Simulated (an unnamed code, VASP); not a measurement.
## CoO: VASP beside the unnamed code

INCAR

```
PREC     = Accurate       # precision mode
ENCUT    = 1340           # plane-wave cutoff, eV
EDIFF    = 1E-6           # SCF threshold, eV
ISMEAR   = 0              # smearing method
SIGMA    = 0.05           # smearing width, eV
LREAL    = False          # projectors in reciprocal space
LASPH    = True           # aspherical terms in the spheres
NELM     = 200            # most SCF steps
ALGO     = Normal         # electronic algorithm
ISIF     = 2              # what is computed and relaxed
LWAVE    = False          # write WAVECAR
LCHARG   = False          # write CHGCAR
ISPIN    = 2              # spin polarisation
MAGMOM   = 2.8 0.31       # initial moments
LORBIT   = 11             # projections on sites
LMAXMIX  = 4              # l up to which the mixer works
LDAU     = True           # DFT+U
LDAUTYPE = 2            
LDAUL    = 2 -1           # shell
LDAUU    = 3.3 0          # U, eV
LDAUJ    = 0 0          
LDAUPRINT= 1            
NBANDS   = 22             # bands
GGA_COMPAT= False
```

KPOINTS

```
regular mesh
0
Gamma
  10 10 10
```

The input POSCAR:

```
CoO
1.0
    0.0000000000      2.0874238993      2.0874238993
    2.0874238993      0.0000000000      2.0874238993
    2.0874238993      2.0874238993      0.0000000000
Co O
1 1
Direct
    0.0000000000      0.0000000000      0.0000000000
    0.5000000000      0.5000000000      0.5000000000
```

Input for the unnamed code:

```yaml
crystal:
  lattice:
    - [0.0, 2.0874238993, 2.0874238993]
    - [2.0874238993, 0.0, 2.0874238993]
    - [2.0874238993, 2.0874238993, 0.0]
  atoms:
    - { symbol: Co, position: [0.0, 0.0, 0.0], spin: 2.83 }
    - { symbol: O, position: [0.5, 0.5, 0.5] }
basis:
  ecutwfc: 420
  ecutrho_ratio: 4
kpoints:
  mp_grid: { grid: [10, 10, 10] }
hamiltonian:
  xc: lda
  hubbard:
    sites:
      - { species: Co, l: d, u_eff: 3.3, starting_ns: start.occupation_matrices }
    ns_hold: { iters: 6 }
scf:
  occupations: { method: gaussian, width: 0.05 }
  lower_state_search: "off"
output:
  forces: true
  stress: true
  eigenvalues: true
  populations: true
  hubbard: { sites: [{ species: Co, l: d }] }
magnetization:
  spin_polarized: true
```

Alike in both runs: task single point; functional LDA; k mesh 10 × 10 × 10; occupations gaussian, width 0.05 eV; collinear spin; Hubbard terms Co d U = 3.3 eV.

|  | VASP | unnamed code |
| --- | --- | --- |
| version | VASP 6.6.1 | unnamed code |
| potentials or method | VASP PAW LDA potentials, release 64 (Co_sv, O_h) | scalar-relativistic, plane waves, PAW |
| plane-wave cutoff (eV) | 1340 | 420 |
| valence electrons in the cell | 23 | 23 |

|  | VASP | unnamed code | unnamed code less VASP |
| --- | --- | --- | --- |
| pressure (GPa) | -5.6 | 3.5 | +9.16 |
| net moment per atom (μB) | 1.50 | 1.50 | 0.000 |
| size of the moment on the site where the two differ most (μB) | 2.65 | 2.55 | -0.102 |

LDA's correlation is that of Perdew and Zunger in VASP and of Perdew and Wang (1992) in the unnamed code. Site moments also hang on the region over which each program counts them. The programs project onto different local orbitals, so the same U acts differently, and such runs can settle in different states. The unnamed code's warnings: symmetry narrowed by occupation matrices.

How long it took:

|  | VASP | unnamed code |
| --- | --- | --- |
| wall time | not given | 2.3 s |
| run on | 1 core | 4 threads |
| processor | Intel Xeon Platinum 8375C (Ice Lake) | Arm Neoverse V2 |
| launch command | `mpirun -np 1 vasp_std > vasp.out` | `dft run input.yaml --threads 4 --pin off --max-ram 8192MiB --backend cpu --events-out ev --progress --plain --runs-dir out` |

Each time is that of a single run on a host shared with other jobs, which can slow it. A run may also have computed things that aren't shown. The unnamed code was a development build.
